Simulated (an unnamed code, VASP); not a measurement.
## One calculation of NaCl, two programs

```
Na Cl
1.0
    -0.01194    3.07534    3.07534
     3.07534   -0.01194    3.07534
     3.07534    3.07534   -0.01194
Na Cl
1 1
Direct
  0.99955 0.99955 0.99955
  0.25045 0.25045 0.25045
```

Change from the starting cell: shear_111 strain -0.6%.

Alike in both runs: task single point; functional HSE06; k mesh 6 × 6 × 6; no spin polarisation.

|  | VASP | unnamed code |
| --- | --- | --- |
| version | VASP 6.6.1 | unnamed code |
| potentials or method | VASP PAW PBE potentials, release 64 (Na_pv, Cl) | plane waves, PAW |
| plane-wave cutoff (eV) | 520 | 420 |
| occupations | gaussian, width 0.01 eV | fixed |
| valence electrons in the cell | 14 | 16 |

```csv
,VASP,unnamed code,unnamed code less VASP
gap on the k mesh at the Fermi level (eV),6.24,6.25,+0.008
pressure (GPa),0.5,0.5,-0.03
```

VASP's potentials hold 14 valence electrons a cell and the unnamed code's 16, so a difference there can come from the potentials and not from the codes. The unnamed code's warnings: stress exchange threshold loose, stress scf threshold loose.

How long it took:

- unnamed code: 18 s of wall time on 4 threads (processor not recorded), started by `dft run input.yaml --threads 4 --pin off --max-ram 3686MiB --backend cpu --events-out ev --progress --plain --runs-dir out`.

Each run was timed once on a host shared with other jobs, which can slow it. A run may also have computed things that aren't shown. The unnamed code was a development build.
